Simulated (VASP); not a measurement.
# ZnO in VASP: notebook

The runs below take ZnO through single point, with PBE+D3(BJ).

Program: VASP 6.6.1. These are calculated values, not measurements. Logs are shortened: lines on timing, memory, paths and dates and some standing lists are left out, and cuts for length are marked.

### Step 1. The cell of the first run

The cell holds a slab with vacuum, 2 atoms: a = 3.402 Å, b = 3.402 Å, c = 28.000 Å, α = 90.00°, β = 90.00°, γ = 120.00°.

### Step 2. Single point, PBE+D3(BJ)

Contents of INCAR:

```
SYSTEM = ZnO
ALGO = Normal ; DIPOL = 0.5 0.5 0.500
EDIFF = 1E-6 ; ENCUT = 520
GGA = PE ; GGA_COMPAT = .False.
IDIPOL = 3 ; ISIF = 2
ISMEAR = 0 ; IVDW = 12
LASPH = .True. ; LCHARG = .False.
LDIPOL = .True. ; LREAL = .False.
LWAVE = .False. ; NBANDS = 16
NELM = 120 ; NELMDL = -8
PREC = Accurate ; SIGMA = 0.02
```

Contents of KPOINTS:

```
k-points
0
Gamma
  9 9 1
  0 0 0
```

Contents of POSCAR:

```
ZnO
1.0
    3.4020000000      0.0000000000      0.0000000000
   -1.7010000000      2.9462184237      0.0000000000
    0.0000000000      0.0000000000     28.0000000000
Zn O
1 1
Direct
    0.3333333333      0.6666666667      0.5000000000
    0.6666666667      0.3333333333      0.5000000000
```

Potentials or basis: VASP PAW PBE potentials, release 64 (Zn, O).

Launch:

```
> cat potpaw_PBE.64/Zn/POTCAR potpaw_PBE.64/O/POTCAR > POTCAR
> mpirun -np 1 vasp_std > vasp.out
```

OUTCAR:

```text
SYSTEM = ZnO
   EDIFF = 1E-6
   ENCUT = 520
   GGA = PE
   ISIF = 2
   ISMEAR = 0
   IVDW = 12
   LASPH = .True.
   LREAL = .False.
   NELM = 120
   NELMDL = -8
   PREC = Accurate
 IVDW          = 12

 ion  position               nearest neighbor table
   1  0.333  0.667  0.500-   2 1.96   2 1.96   2 1.96
   2  0.667  0.333  0.500-   1 1.96   1 1.96   1 1.96

  LATTYP: Found a hexagonal cell.
 ALAT       =     3.4020000000
 C/A-ratio  =     8.2304526749

  Lattice vectors:

 A1 = (   3.4020000000,   0.0000000000,   0.0000000000)
 A2 = (  -1.7010000000,   2.9462184237,   0.0000000000)
 A3 = (   0.0000000000,   0.0000000000,  28.0000000000)

Analysis of symmetry for initial positions (statically):
=====================================================================
 Subroutine PRICEL returns:
 Original cell was already a primitive cell.

 Routine SETGRP: Setting up the symmetry group for a
 hexagonal supercell.

 Subroutine GETGRP returns: Found 12 space group operations
 (whereof 12 operations were pure point group operations)
 out of a pool of 24 trial point group operations.

The static configuration has the point symmetry D_3h.

Analysis of symmetry for dynamics (positions and initial velocities):
=====================================================================
 Subroutine PRICEL returns:
 Original cell was already a primitive cell.

 Routine SETGRP: Setting up the symmetry group for a
 hexagonal supercell.

 Subroutine GETGRP returns: Found 12 space group operations
 (whereof 12 operations were pure point group operations)
 out of a pool of 24 trial point group operations.

The dynamic configuration has the point symmetry D_3h.

 Subroutine INISYM returns: Found 12 space group operations
 (whereof 12 operations are pure point group operations),
 and found     1 'primitive' translations

----------------------------------------------------------------------------------------

                                     Primitive cell

  volume of cell :     280.6450

  direct lattice vectors                    reciprocal lattice vectors
     3.402000000  0.000000000  0.000000000     0.293944738  0.169709074  0.000000000
    -1.701000000  2.946218424  0.000000000     0.000000000  0.339418148  0.000000000
     0.000000000  0.000000000 28.000000000     0.000000000  0.000000000  0.035714286

  length of vectors
     3.402000000  3.402000000 28.000000000     0.339418148  0.339418148  0.035714286

  position of ions in fractional coordinates (direct lattice)
     0.333333333  0.666666667  0.500000000
     0.666666667  0.333333333  0.500000000

  ion indices of the primitive-cell ions
   primitive index   ion index
                 1           1
                 2           2

----------------------------------------------------------------------------------------

 KPOINTS: k-points

Automatic generation of k-mesh.
 Grid dimensions read from file:
 generate k-points for:    9    9    1

 Generating k-lattice:

  Cartesian coordinates                     Fractional coordinates (reciprocal lattice)
     0.032660526  0.018856564  0.000000000     0.111111111 -0.000000000  0.000000000
     0.000000000  0.037713128  0.000000000     0.000000000  0.111111111  0.000000000
     0.000000000  0.000000000  0.035714286     0.000000000  0.000000000  1.000000000

  Length of vectors
     0.037713128  0.037713128  0.035714286

  Shift w.r.t. Gamma in fractional coordinates (k-lattice)
     0.000000000  0.000000000  0.000000000

 Subroutine IBZKPT returns following result:
 ===========================================

 Found     12 irreducible k-points:

 Following reciprocal coordinates:
            Coordinates               Weight
  0.000000  0.000000  0.000000      1.000000
  0.111111  0.000000  0.000000      6.000000
  0.222222  0.000000  0.000000      6.000000
  0.333333  0.000000  0.000000      6.000000
  0.444444  0.000000  0.000000      6.000000
  0.111111  0.111111  0.000000      6.000000
  0.222222  0.111111  0.000000     12.000000
  0.333333  0.111111  0.000000     12.000000
  0.444444  0.111111  0.000000      6.000000
  0.222222  0.222222  0.000000      6.000000
  0.333333  0.222222  0.000000     12.000000
  0.333333  0.333333  0.000000      2.000000
   k-points           NKPTS =     12   k-points in BZ     NKDIM =     12   number of bands    NBANDS=     16
   number of dos      NEDOS =    301   number of ions     NIONS =      2
   total plane-waves  NPLWV = 164640
   dimension x,y,z NGX =    28 NGY =   28 NGZ =  210
   dimension x,y,z NGXF=    56 NGYF=   56 NGZF=  420
   ions per type =               1   1
   NGX,Y,Z   is equivalent  to a cutoff of  13.68, 13.68, 12.47 a.u.
   NGXF,Y,Z  is equivalent  to a cutoff of  27.37, 27.37, 24.94 a.u.
 SYSTEM =  ZnO
   PREC   = accura    normal or accurate (medium, high low for compatibility)
   ISTART =      0    job   : 0-new  1-cont  2-samecut
   ICHARG =      2    charge: 1-file 2-atom 10-const
   ISPIN  =      1    spin polarized calculation?
   LNONCOLLINEAR =      F non collinear calculations
   LSORBIT =      F    spin-orbit coupling
   LASPH  =      T    aspherical Exc in radial PAW
   ENCUT  =  520.0 eV  38.22 Ry    6.18 a.u.   6.33  6.33 52.06*2*pi/ulx,y,z
   NELM   =    120;   NELMIN=  2; NELMDL= -8     # of ELM steps
   EDIFF  = 0.1E-05   stopping-criterion for ELM
   LREAL  =      F    real-space projection
   EDIFFG = 0.1E-04   stopping-criterion for IOM
   NSW    =      0    number of steps for IOM
   IBRION =     -1    ionic relax: 0-MD 1-quasi-New 2-CG
   NFREE  =      0    steps in history (QN), initial steepest desc. (CG)
   ISIF   =      2    stress and relaxation
   ISYM   =      2    0-nonsym 1-usesym 2-fastsym
   POTIM  = 0.5000    time-step for ionic-motion
   TEBEG  =    0.0;   TEEND  =   0.0 temperature during run
   PSTRESS=    0.0 pullay stress
   NELECT =      18.0000    total number of electrons
   NUPDOWN=      -1.0000    fix difference up-down
   EMIN   =  10.00;   EMAX   =-10.00  energy-range for DOS
   EFERMI =   0.00;   METHOD = LEGACY
   ISMEAR =     0;   SIGMA  =   0.02  broadening in eV -4-tet -1-fermi 0-gaus
   EFERMI_NEDOS =   21; number of points for ismear=-14 and -15
   IALGO  =     38    algorithm
   IMIX   =      4    mixing-type and parameters
     AMIX     =   0.40;   BMIX     =  1.00
     AMIX_MAG =   1.60;   BMIX_MAG =  1.00
  volume/ion in A,a.u.               =     140.32       946.94
  Fermi-wavevector in a.u.,A,eV,Ry     =   0.655310  1.238356  5.842760  0.429431
  Thomas-Fermi vector in A             =   1.726145
   LORBIT       =      0    0 simple, 1 ext, 2 COOP (PROOUT), +10 PAW based schemes
   GGA     = PE    functional components
   LHFCALC =     F    Hartree Fock is set to
   AEXX    =    0.0000 exact exchange contribution
   IVDW    =    12    specifies the selected vdW correction
   LEPSILON=     F    determine dielectric tensor
   LRPA    =     F    only Hartree local field effects (RPA)
 non-spin polarized calculation
 Gauss-broadening in eV      SIGMA  =   0.02
  energy-cutoff  :      520.00
  volume of cell :      280.64
 maximum number of plane-waves:      7595
 NGX is ok and might be reduce to    28
   NGX = 13   NGY = 13   NGZ =105

 dipolmoment           0.000000      0.000000      0.000000 electrons x Angstroem

 number of electron      18.0000006 magnetization

 dipolmoment           0.000000      0.000000     -0.000000 electrons x Angstroem

 Free energy of the ion-electron system (eV)
  ---------------------------------------------------
  ext. energy  EPLUGINS =         0.00000000
  ---------------------------------------------------
  free energy    TOTEN  =        -8.39004436 eV

  energy without entropy =       -8.39004436  energy(sigma->0) =       -8.39004436

 E-fermi :  -4.8902     XC(G=0):  -1.4257

 val. band max:       -5.0251870091   @ k =   0.0000   0.0000   0.0000
 cond. band min:      -3.4359102429   @ k =   0.0000   0.0000   0.0000
 fundamental gap:      1.5892767662
 Fermi energy:        -4.8902413852

 k-point     1 :       0.0000    0.0000    0.0000
  band No.  band energies     occupation
      1     -21.7483      2.00000
      2     -10.6238      2.00000
      3     -10.6238      2.00000
      4      -9.6576      2.00000
      5      -9.6232      2.00000
      6      -9.6232      2.00000
[... 8 lines left out ...]
     15       1.5397      0.00000
     16       1.6062      0.00000

 k-point     2 :       0.1111    0.0000    0.0000
  band No.  band energies     occupation
      1     -21.7048      2.00000
      2     -10.6380      2.00000
      3     -10.5559      2.00000
      4      -9.6781      2.00000
      5      -9.6414      2.00000
      6      -9.6268      2.00000
[... 8 lines left out ...]
     15       1.7612      0.00000
     16       1.7898      0.00000

 k-point     3 :       0.2222    0.0000    0.0000
  band No.  band energies     occupation
      1     -21.5929      2.00000
      2     -10.6388      2.00000
      3     -10.3684      2.00000
      4      -9.7985      2.00000
      5      -9.6359      2.00000
      6      -9.5993      2.00000
[... 8 lines left out ...]
     15       2.3434      0.00000
     16       2.4160      0.00000

 k-point     4 :       0.3333    0.0000    0.0000
  band No.  band energies     occupation
      1     -21.4626      2.00000
      2     -10.5562      2.00000
      3     -10.1179      2.00000
      4      -9.9123      2.00000
      5      -9.6462      2.00000
      6      -9.5361      2.00000
[... 8 lines left out ...]
     15       3.2645      0.00000
     16       3.4157      0.00000
[... 96 lines left out ...]
 k-point    10 :       0.2222    0.2222    0.0000
  band No.  band energies     occupation
      1     -21.4056      2.00000
      2     -10.4822      2.00000
      3      -9.9356      2.00000
      4      -9.9319      2.00000
      5      -9.6772      2.00000
      6      -9.4851      2.00000
[... 8 lines left out ...]
     15       3.8322      0.00000
     16       3.8416      0.00000

 k-point    11 :       0.3333    0.2222    0.0000
  band No.  band energies     occupation
      1     -21.3395      2.00000
      2     -10.3422      2.00000
      3      -9.9643      2.00000
      4      -9.7438      2.00000
      5      -9.6982      2.00000
      6      -9.2943      2.00000
[... 8 lines left out ...]
     15       4.8050      0.00000
     16       4.9128      0.00000

 k-point    12 :       0.3333    0.3333    0.0000
  band No.  band energies     occupation
      1     -21.3170      2.00000
      2     -10.2797      2.00000
      3      -9.9643      2.00000
      4      -9.7167      2.00000
      5      -9.6814      2.00000
      6      -9.0772      2.00000
[... 8 lines left out ...]
     15       5.7456      0.00000
     16       6.1817      0.00000

------------------------ aborting loop because EDIFF is reached ----------------------------------------

 vacuum level on the upper side and lower side of the slab       (xc-potential included)        -0.008        -0.008

 Edisp (eV)   -0.15045

 E8    (eV) :    -0.0607

  FORCE on cell =-STRESS in cart. coord.  units (eV):
  Direction    XX          YY          ZZ          XY          YZ          ZX
  --------------------------------------------------------------------------------------
  -------------------------------------------------------------------------------------
  Total      -2.71455    -2.71455    -0.02170    -0.00000     0.00000     0.00000
  in kB     -15.49710   -15.49710    -0.12386    -0.00000     0.00000     0.00000
  external pressure =      -10.37 kB  Pullay stress =        0.00 kB

 VOLUME and BASIS-vectors are now :
 -----------------------------------------------------------------------------
  energy-cutoff  :      520.00
  volume of cell :      280.64
      direct lattice vectors                 reciprocal lattice vectors
     3.402000000  0.000000000  0.000000000     0.293944738  0.169709074  0.000000000
    -1.701000000  2.946218424  0.000000000     0.000000000  0.339418148  0.000000000
     0.000000000  0.000000000 28.000000000     0.000000000  0.000000000  0.035714286

 POSITION                                       TOTAL-FORCE (eV/Angst)
 -----------------------------------------------------------------------------------
     -0.00000      1.96415     14.00000        -0.000000      0.000000      0.000000
      1.70100      0.98207     14.00000         0.000000     -0.000000      0.000000
 -----------------------------------------------------------------------------------
    total drift:                               -0.000004      0.000003     -0.000000

  FREE ENERGIE OF THE ION-ELECTRON SYSTEM (eV)
  ---------------------------------------------------
  free  energy   TOTEN  =        -8.5404958920 eV

  energy  without entropy=       -8.5404958920  energy(sigma->0) =       -8.54049589

 vacuum level on the upper side and lower side of the slab         0.536         0.536
```

It took 2.2 min on 1 thread of Intel Xeon 8481C, shared host; peak memory 0.41 GiB.

Results:

* Free energy: -8.5405 eV
* Band gap on the k mesh: 1.59 eV
* Dispersion energy per atom: -0.075 eV

### Step 3. Single point, PBE+D3(BJ)

This run uses another cell than the first one.

Contents of INCAR:

```
SYSTEM = ZnO
ALGO = Normal
DIPOL = 0.5 0.5 0.500
EDIFF = 1E-6
ENCUT = 520
GGA = PE
GGA_COMPAT = .False.
IDIPOL = 3
ISIF = 2
ISMEAR = 0
IVDW = 12
LASPH = .True.
LCHARG = .False.
LDIPOL = .True.
LREAL = .False.
LWAVE = .False.
NBANDS = 16
NELM = 120
NELMDL = -8
PREC = Accurate
SIGMA = 0.02
```

KPOINTS is that of step 2.

Contents of POSCAR:

```
ZnO
1.0
    3.1490000000      0.0000000000      0.0000000000
   -1.5745000000      2.7271139965      0.0000000000
    0.0000000000      0.0000000000     28.0000000000
Zn O
1 1
Direct
    0.3333333333      0.6666666667      0.5000000000
    0.6666666667      0.3333333333      0.5000000000
```

Potentials or basis: VASP PAW PBE potentials, release 64 (Zn, O).

Launch:

```
> cat potpaw_PBE.64/Zn/POTCAR potpaw_PBE.64/O/POTCAR > POTCAR
> mpirun -np 1 vasp_std > vasp.out
```

It took 61 s on 1 thread of Intel Xeon 8481C, shared host; peak memory 0.36 GiB.

It converged, with:

| Item | Value |
| --- | --- |
| Free energy | -8.4828 eV |
| Band gap on the k mesh | 1.63 eV |
| Dispersion energy per atom | -0.088 eV |

Levels at points of the mesh, in eV from the valence-band top:
```
           k point  band 7  band 8  band 9  band 10  band 11  band 12
(0.00, 0.00, 0.00)   -3.41    0.00    0.00     1.63     4.00     4.63
```
